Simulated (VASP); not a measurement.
# NbTeS in VASP: single point with PBE+D3(BJ)

Aim: the single point of NbTeS with PBE+D3(BJ).

All numbers are computed with VASP 6.6.1; they aren't measurements. Logs are shortened: lines on timing, memory, paths and dates and some standing lists are left out, and cuts for length are marked.

**1. The cell of the first run**

The cell holds a slab with vacuum, 6 atoms: a = 3.488 Å, b = 3.488 Å, c = 24.256 Å, α = 90.00°, β = 90.00°, γ = 120.00°.

**2. Single point, PBE+D3(BJ) (layers slid over each other, then relaxed in part)**

Contents of INCAR:

```
ALGO = Normal ; DIPOL = 0.5 0.5 0.392
EDIFF = 1E-6 ; ENCUT = 400
GGA = PE ; GGA_COMPAT = F
IDIPOL = 3 ; ISIF = 2
ISMEAR = 0 ; IVDW = 12
LASPH = T ; LCHARG = T
LDIPOL = T ; LELF = T
LREAL = F ; LVACPOTAV = T
LVHAR = T ; LWAVE = F
NBANDS = 34 ; NELM = 120
NELMDL = -8 ; PREC = Accurate
SIGMA = 0.1
```

Contents of KPOINTS:

```
k-points
0
Gamma
  12 12 1
```

Contents of POSCAR:

```
NbTeS
1.0
    3.4877320966      0.0000000000      0.0000000000
   -1.7438660483      3.0204645973      0.0000000000
    0.0000000000      0.0000000000     24.2555337476
Nb S Te
2 2 2
Direct
    0.0000000000      0.0000000000      0.2661752615
    1.1666666667      1.6666666667      0.5326656947
    0.3333333333      0.6666666667      0.3247461464
    0.8333333333      1.0000000000      0.5910271698
    0.3333333333      0.6666666667      0.1855246744
    0.8333333333      1.0000000000      0.4516400377
```

Potentials or basis: VASP PAW PBE potentials, release 64 (Nb_sv, S, Te).

On the command line:

```bash
> cat potpaw_PBE.64/Nb_sv/POTCAR potpaw_PBE.64/S/POTCAR potpaw_PBE.64/Te/POTCAR > POTCAR
> mpirun -np 1 vasp_std > vasp.out
```

OUTCAR:

```text
EDIFF = 1E-6
   ENCUT = 400
   GGA = PE
   ISIF = 2
   ISMEAR = 0
   IVDW = 12
   LASPH = T
   LREAL = F
   NELM = 120
   NELMDL = -8
   PREC = Accurate
 IVDW          = 12

 ion  position               nearest neighbor table
   1  0.000  0.000  0.266-   3 2.46   3 2.46   3 2.46   5 2.81   5 2.81   5 2.81
   2  0.167  0.667  0.533-   4 2.46   4 2.46   4 2.46   6 2.81   6 2.81   6 2.81
   3  0.333  0.667  0.325-   1 2.46   1 2.46   1 2.46
   4  0.833  0.000  0.591-   2 2.46   2 2.46   2 2.46
   5  0.333  0.667  0.186-   1 2.81   1 2.81   1 2.81
   6  0.833  0.000  0.452-   2 2.81   2 2.81   2 2.81

  LATTYP: Found a hexagonal cell.
 ALAT       =     3.4877320966
 C/A-ratio  =     6.9545289248

  Lattice vectors:

 A1 = (   3.4877320966,   0.0000000000,   0.0000000000)
 A2 = (  -1.7438660483,   3.0204645973,   0.0000000000)
 A3 = (   0.0000000000,   0.0000000000,  24.2555337476)

Analysis of symmetry for initial positions (statically):
=====================================================================
 Subroutine PRICEL returns:
 Original cell was already a primitive cell.

 Routine SETGRP: Setting up the symmetry group for a
 hexagonal supercell.

 Subroutine GETGRP returns: Found  1 space group operations
 (whereof  1 operations were pure point group operations)
 out of a pool of 24 trial point group operations.

The static configuration has the point symmetry C_1 .

Analysis of symmetry for dynamics (positions and initial velocities):
=====================================================================
 Subroutine PRICEL returns:
 Original cell was already a primitive cell.

 Routine SETGRP: Setting up the symmetry group for a
 hexagonal supercell.

 Subroutine GETGRP returns: Found  1 space group operations
 (whereof  1 operations were pure point group operations)
 out of a pool of 24 trial point group operations.

The dynamic configuration has the point symmetry C_1 .

 Subroutine INISYM returns: Found  1 space group operations
 (whereof  1 operations are pure point group operations),
 and found     1 'primitive' translations

----------------------------------------------------------------------------------------

                                     Primitive cell

  volume of cell :     255.5217

  direct lattice vectors                    reciprocal lattice vectors
     3.487732097  0.000000000  0.000000000     0.286719270  0.165537448  0.000000000
    -1.743866048  3.020464597  0.000000000     0.000000000  0.331074895  0.000000000
     0.000000000  0.000000000 24.255533748     0.000000000  0.000000000  0.041227705

  length of vectors
     3.487732097  3.487732097 24.255533748     0.331074895  0.331074895  0.041227705

  position of ions in fractional coordinates (direct lattice)
     0.000000000  0.000000000  0.266175262
     0.166666667  0.666666667  0.532665695
     0.333333333  0.666666667  0.324746146
     0.833333333  0.000000000  0.591027170
     0.333333333  0.666666667  0.185524674
     0.833333333  0.000000000  0.451640038

  ion indices of the primitive-cell ions
   primitive index   ion index
                 1           1
                 2           2
                 3           3
                 4           4
                 5           5
                 6           6

----------------------------------------------------------------------------------------

 KPOINTS: k-points

Automatic generation of k-mesh.
 Grid dimensions read from file:
 generate k-points for:   12   12    1

 Generating k-lattice:

  Cartesian coordinates                     Fractional coordinates (reciprocal lattice)
     0.023893272  0.013794787  0.000000000     0.083333333  0.000000000  0.000000000
     0.000000000  0.027589575  0.000000000     0.000000000  0.083333333  0.000000000
     0.000000000  0.000000000  0.041227705     0.000000000  0.000000000  1.000000000

  Length of vectors
     0.027589575  0.027589575  0.041227705

  Shift w.r.t. Gamma in fractional coordinates (k-lattice)
     0.000000000  0.000000000  0.000000000

 Subroutine IBZKPT returns following result:
 ===========================================

 Found     74 irreducible k-points:

 Following reciprocal coordinates:
            Coordinates               Weight
  0.000000  0.000000  0.000000      1.000000
  0.083333 -0.000000  0.000000      2.000000
  0.000000  0.083333  0.000000      2.000000
 -0.083333  0.083333  0.000000      2.000000
  0.166667 -0.000000  0.000000      2.000000
  0.000000  0.166667  0.000000      2.000000
[... 16 lines left out ...]
  0.166667  0.083333  0.000000      2.000000
 -0.083333  0.250000  0.000000      2.000000
 [... further k-points ...]
   k-points           NKPTS =     74   k-points in BZ     NKDIM =     74   number of bands    NBANDS=     34
   number of dos      NEDOS =    301   number of ions     NIONS =      6
   total plane-waves  NPLWV =  92160
   dimension x,y,z NGX =    24 NGY =   24 NGZ =  160
   dimension x,y,z NGXF=    48 NGYF=   48 NGZF=  320
   ions per type =               2   2   2
   NGX,Y,Z   is equivalent  to a cutoff of  11.44, 11.44, 10.97 a.u.
   NGXF,Y,Z  is equivalent  to a cutoff of  22.88, 22.88, 21.93 a.u.
 SYSTEM =  unknown system
   PREC   = accura    normal or accurate (medium, high low for compatibility)
   ISTART =      0    job   : 0-new  1-cont  2-samecut
   ICHARG =      2    charge: 1-file 2-atom 10-const
   ISPIN  =      1    spin polarized calculation?
   LNONCOLLINEAR =      F non collinear calculations
   LSORBIT =      F    spin-orbit coupling
   LASPH  =      T    aspherical Exc in radial PAW
   ENCUT  =  400.0 eV  29.40 Ry    5.42 a.u.   5.69  5.69 39.55*2*pi/ulx,y,z
   NELM   =    120;   NELMIN=  2; NELMDL= -8     # of ELM steps
   EDIFF  = 0.1E-05   stopping-criterion for ELM
   LREAL  =      F    real-space projection
[... 7 lines left out ...]
   TEBEG  =    0.0;   TEEND  =   0.0 temperature during run
   PSTRESS=    0.0 pullay stress
   NELECT =      50.0000    total number of electrons
   NUPDOWN=      -1.0000    fix difference up-down
   EMIN   =  10.00;   EMAX   =-10.00  energy-range for DOS
   EFERMI =   0.00;   METHOD = LEGACY
   ISMEAR =     0;   SIGMA  =   0.10  broadening in eV -4-tet -1-fermi 0-gaus
   EFERMI_NEDOS =   21; number of points for ismear=-14 and -15
   IALGO  =     38    algorithm
   IMIX   =      4    mixing-type and parameters
     AMIX     =   0.40;   BMIX     =  1.00
     AMIX_MAG =   1.60;   BMIX_MAG =  1.00
  volume/ion in A,a.u.               =      42.59       287.39
  Fermi-wavevector in a.u.,A,eV,Ry     =   0.950435  1.796061 12.290497  0.903326
  Thomas-Fermi vector in A             =   2.078811
   LORBIT       =      0    0 simple, 1 ext, 2 COOP (PROOUT), +10 PAW based schemes
   GGA     = PE    functional components
   LHFCALC =     F    Hartree Fock is set to
   AEXX    =    0.0000 exact exchange contribution
   IVDW    =    12    specifies the selected vdW correction
   LEPSILON=     F    determine dielectric tensor
   LRPA    =     F    only Hartree local field effects (RPA)
 non-spin polarized calculation
 Gauss-broadening in eV      SIGMA  =   0.10
  energy-cutoff  :      400.00
  volume of cell :      255.52
 maximum number of plane-waves:      4673
   NGX = 11   NGY = 11   NGZ = 79

 dipolmoment           0.000000      0.000000     -0.380481 electrons x Angstroem

 number of electron      50.0000000 magnetization

 dipolmoment           0.000000      0.000000      0.035592 electrons x Angstroem

 Free energy of the ion-electron system (eV)
  ---------------------------------------------------
  ext. energy  EPLUGINS =         0.00000000
  ---------------------------------------------------
  free energy    TOTEN  =       -39.32431906 eV

  energy without entropy =      -39.28098739  energy(sigma->0) =      -39.30265323

 E-fermi :   1.4762     XC(G=0):  -5.9564

 val. band max:        1.4755718231   @ k =  -0.2500   0.2500   0.0000
 cond. band min:       1.4832090850   @ k =  -0.0833   0.5000   0.0000
 fundamental gap:      0.0076372618
 Fermi energy:         1.4762314192

 k-point     1 :       0.0000    0.0000    0.0000
  band No.  band energies     occupation
      1     -53.5702      2.00000
      2     -53.5413      2.00000
      3     -29.6757      2.00000
      4     -29.6451      2.00000
      5     -29.5594      2.00000
      6     -29.5565      2.00000
[... 26 lines left out ...]
     33       4.9553      0.00000
     34       5.0128      0.00000

 k-point     2 :       0.0833   -0.0000    0.0000
  band No.  band energies     occupation
      1     -53.5688      2.00000
      2     -53.5399      2.00000
      3     -29.6723      2.00000
      4     -29.6417      2.00000
      5     -29.5758      2.00000
      6     -29.5603      2.00000
[... 26 lines left out ...]
     33       4.8013      0.00000
     34       4.8911      0.00000

 k-point     3 :       0.0000    0.0833    0.0000
  band No.  band energies     occupation
      1     -53.5688      2.00000
      2     -53.5399      2.00000
      3     -29.6723      2.00000
      4     -29.6416      2.00000
      5     -29.5736      2.00000
      6     -29.5624      2.00000
[... 26 lines left out ...]
     33       4.8266      0.00000
     34       4.8783      0.00000

 k-point     4 :      -0.0833    0.0833    0.0000
  band No.  band energies     occupation
      1     -53.5688      2.00000
      2     -53.5399      2.00000
      3     -29.6723      2.00000
      4     -29.6416      2.00000
      5     -29.5740      2.00000
      6     -29.5620      2.00000
[... 26 lines left out ...]
     33       4.8191      0.00000
     34       4.9074      0.00000

 k-point     5 :       0.1667   -0.0000    0.0000
  band No.  band energies     occupation
      1     -53.5652      2.00000
      2     -53.5363      2.00000
      3     -29.6634      2.00000
      4     -29.6328      2.00000
      5     -29.6202      2.00000
      6     -29.5918      2.00000
[... 621 lines left out ...]
 k-point    22 :      -0.1667    0.0833    0.0000
  band No.  band energies     occupation
      1     -53.5664      2.00000
      2     -53.5375      2.00000
      3     -29.6661      2.00000
      4     -29.6355      2.00000
      5     -29.6050      2.00000
      6     -29.5791      2.00000
[... 26 lines left out ...]
     33       4.8875      0.00000
     34       4.9165      0.00000

 k-point    23 :       0.1667    0.0833    0.0000
  band No.  band energies     occupation
      1     -53.5621      2.00000
      2     -53.5332      2.00000
      3     -29.6614      2.00000
      4     -29.6493      2.00000
      5     -29.6329      2.00000
      6     -29.6194      2.00000
[... 26 lines left out ...]
     33       5.1865      0.00000
     34       5.2922      0.00000

 k-point    24 :      -0.0833    0.2500    0.0000
  band No.  band energies     occupation
      1     -53.5621      2.00000
      2     -53.5332      2.00000
      3     -29.6603      2.00000
      4     -29.6481      2.00000
      5     -29.6357      2.00000
      6     -29.6209      2.00000
[... 26 lines left out ...]
     33       5.1603      0.00000
     34       5.3485      0.00000

 [... further k-points ...]

------------------------ aborting loop because EDIFF is reached ----------------------------------------

 Edisp (eV)   -2.47081

 E8    (eV) :    -1.1254

  FORCE on cell =-STRESS in cart. coord.  units (eV):
  Direction    XX          YY          ZZ          XY          YZ          ZX
  --------------------------------------------------------------------------------------
  -------------------------------------------------------------------------------------
  Total      -0.74785    -0.67057    -0.24393     0.06188     0.10331    -0.01632
  in kB      -4.68920    -4.20463    -1.52950     0.38798     0.64776    -0.10232
  external pressure =       -3.47 kB  Pullay stress =        0.00 kB

 VOLUME and BASIS-vectors are now :
 -----------------------------------------------------------------------------
  energy-cutoff  :      400.00
  volume of cell :      255.52
      direct lattice vectors                 reciprocal lattice vectors
     3.487732097  0.000000000  0.000000000     0.286719270  0.165537448  0.000000000
    -1.743866048  3.020464597  0.000000000     0.000000000  0.331074895  0.000000000
     0.000000000  0.000000000 24.255533748     0.000000000  0.000000000  0.041227705

 POSITION                                       TOTAL-FORCE (eV/Angst)
 -----------------------------------------------------------------------------------
      0.00000      0.00000      6.45622         0.048331      0.016569      0.010321
     -0.58129      2.01364     12.92009         0.015162      0.012159      0.005311
     -0.00000      2.01364      7.87689        -0.102938     -0.056990     -0.013759
      2.90644      0.00000     14.33568        -0.020576      0.000484     -0.010070
     -0.00000      2.01364      4.50000         0.011808      0.003523      0.002030
      2.90644      0.00000     10.95477         0.048213      0.024256      0.006167
 -----------------------------------------------------------------------------------
    total drift:                                0.000161     -0.000128     -0.000683

  FREE ENERGIE OF THE ION-ELECTRON SYSTEM (eV)
  ---------------------------------------------------
  free  energy   TOTEN  =       -41.7951276172 eV

  energy  without entropy=      -41.7517959440  energy(sigma->0) =      -41.77346178

 vacuum level on the upper side and lower side of the slab         7.008         6.396
```

Run time: 29 min. Hardware: 1 thread of Oxide Virtual Turin-like, shared host; peak memory 0.53 GiB.

What came out:

| Quantity | Value |
| --- | --- |
| Free energy | -41.7951 eV |
| Largest force | 0.118 eV/Å |
| Band gap on the k mesh | zero (bands 25 and 26 overlap by 1.12 eV) |
| Dispersion energy per atom | -0.412 eV |

Forces on the atoms (eV/Å):
```
Nb   0.048  0.017  0.010
Nb   0.015  0.012  0.005
S   -0.103 -0.057 -0.014
S   -0.021  0.000 -0.010
Te   0.012  0.004  0.002
Te   0.048  0.024  0.006
```

Levels at points of the mesh, in eV from the Fermi level:
| k point | band 22 | band 23 | band 24 | band 25 | band 26 | band 27 | band 28 | band 29 |
| --- | --- | --- | --- | --- | --- | --- | --- | --- |
| (0.00, 0.00, 0.00) | -0.42 | -0.41 | -0.40 | 0.80 | 1.16 | 2.77 | 2.80 | 2.88 |
| (0.50, 0.00, 0.00) | -1.35 | -0.55 | -0.45 | -0.32 | -0.16 | 2.36 | 2.39 | 2.41 |
| (0.00, 0.50, 0.00) | -1.48 | -0.54 | -0.48 | -0.32 | -0.24 | 2.36 | 2.38 | 2.41 |
| (0.50, 0.50, 0.00) | -1.31 | -0.56 | -0.45 | -0.32 | -0.26 | 2.36 | 2.38 | 2.40 |

Caveat: the cell differs from its parent crystal (layers slid over each other, then relaxed in part); spin-orbit coupling is left out, which moves the levels of the heavy elements.
